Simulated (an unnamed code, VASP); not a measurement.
KF in VASP and in the unnamed code

```
CELL_PARAMETERS angstrom
3.72183 0.00000 0.00000
-1.86092 3.22320 0.00000
0.00000 0.00000 6.62876
ATOMIC_POSITIONS crystal
K 0.00000 0.00000 0.50000
K 0.00000 0.00000 0.00000
F 0.66667 0.33333 0.75000
F 0.33333 0.66667 0.25000
```

Change from the starting cell: species swapped into the LaI type (P6_3/mmc, No. 194).

Alike in both runs: task relaxation of cell and atoms; functional PBE; k mesh 6 × 6 × 4; occupations gaussian, width 0.02 eV; no spin polarisation.

|  | VASP | unnamed code |
| --- | --- | --- |
| version | VASP 6.6.1 | unnamed code |
| potentials or method | VASP PAW PBE potentials, release 64 (K_sv, F) | scalar-relativistic, plane waves, PAW |
| plane-wave cutoff (eV) | 600 | 420 |
| valence electrons in the cell | 32 | 32 |

```tsv
	VASP	unnamed code	unnamed code less VASP
gap on the k mesh at the Fermi level, each at its own relaxed structure (eV)	5.89	5.90	+0.012
relaxed volume (Å³/atom)	19.94	19.96	+0.020
relaxed length of the cell vector where the two differ most in proportion (Å)	6.608	6.600	-0.0079
```

Wall times: PBE cell relaxation in the unnamed code, 6.7 s on one thread of Arm Neoverse V2. Each time covers all that its run computed. The hosts were shared with other jobs. The unnamed code was a development build.
